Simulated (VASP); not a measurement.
Be16CO: single point with PBE

Be16CO, a slab with vacuum:

```
Be C O
1.0
     4.52544    0.00000    0.00000
    -2.26272    3.91914    0.00000
     0.00000    0.00000   23.47617
Be C O
16 1 1
Direct
  0.33333 0.16667 0.17039
  0.33333 0.66667 0.17039
  0.83333 0.16667 0.17039
  0.83333 0.66667 0.17039
  0.16667 0.33333 0.24635
  0.16667 0.83333 0.24635
  0.66667 0.33333 0.24635
  0.66667 0.83333 0.24635
  0.33333 0.16667 0.32419
  0.33333 0.66667 0.32419
  0.83333 0.16667 0.32419
  0.83333 0.66667 0.32419
  0.16667 0.33333 0.40365
  0.16667 0.83333 0.40365
  0.66667 0.33333 0.40365
  0.66667 0.83333 0.40365
  0.16667 0.33333 0.50886
  0.27131 0.22869 0.54380
```

```
Program                : VASP 6.6.1
Task                   : single point
Functional             : PBE
Potentials or basis    : VASP PAW PBE potentials, release 64 (Be, C_h, O_h)
Cutoff                 : 1000 eV
k mesh                 : 6 × 6 × 1
Occupations            : gaussian, width 0.1 eV
Spin                   : no spin polarisation
Dipole correction      : yes
Further INCAR settings : LREAL = Auto; ALGO = Normal; EDIFF = 1e-06; NBANDS = 36; NELMDL = -8
```

```json
{
 "Largest force": "2.031 eV/Å",
 "Band gap on the k mesh": "zero (bands 21 and 22 overlap by 2.09 eV)"
}
```

Forces in eV/Å, atoms in the order of the input:
```
Be  -0.020  0.012 -0.218
Be  -0.004 -0.016 -0.182
Be   0.012  0.012 -0.182
Be   0.013 -0.008 -0.217
Be   0.005 -0.003  0.338
Be  -0.002  0.006  0.254
Be  -0.006 -0.001  0.254
Be   0.000  0.000  0.208
Be   0.102 -0.059 -0.096
Be   0.008  0.100  0.040
Be  -0.082 -0.057  0.040
Be  -0.026  0.015 -0.136
Be   0.027 -0.015  0.523
Be  -0.035  0.148 -0.284
Be  -0.146 -0.044 -0.284
Be   0.050 -0.029 -0.239
C    1.292 -0.746  1.378
O   -1.188  0.686 -1.197
```

Levels at points of the mesh, in eV from the Fermi level:
```
           k point  band 20  band 21  band 22  band 23  band 24  band 25
(0.00, 0.00, 0.00)    -1.73    -1.69    -1.52     2.15     2.65     2.97
(0.50, 0.00, 0.00)     0.02     0.40     0.77     0.86     2.52     2.90
(0.50, 0.50, 0.00)     0.05     0.43     0.77     0.85     2.85     2.98
```

Run time: 35 min on 1 thread of Intel(R) Xeon(R) Platinum 8375C CPU @ 2.90GHz (Ice Lake) (shared host), peak memory 1.2 GiB.
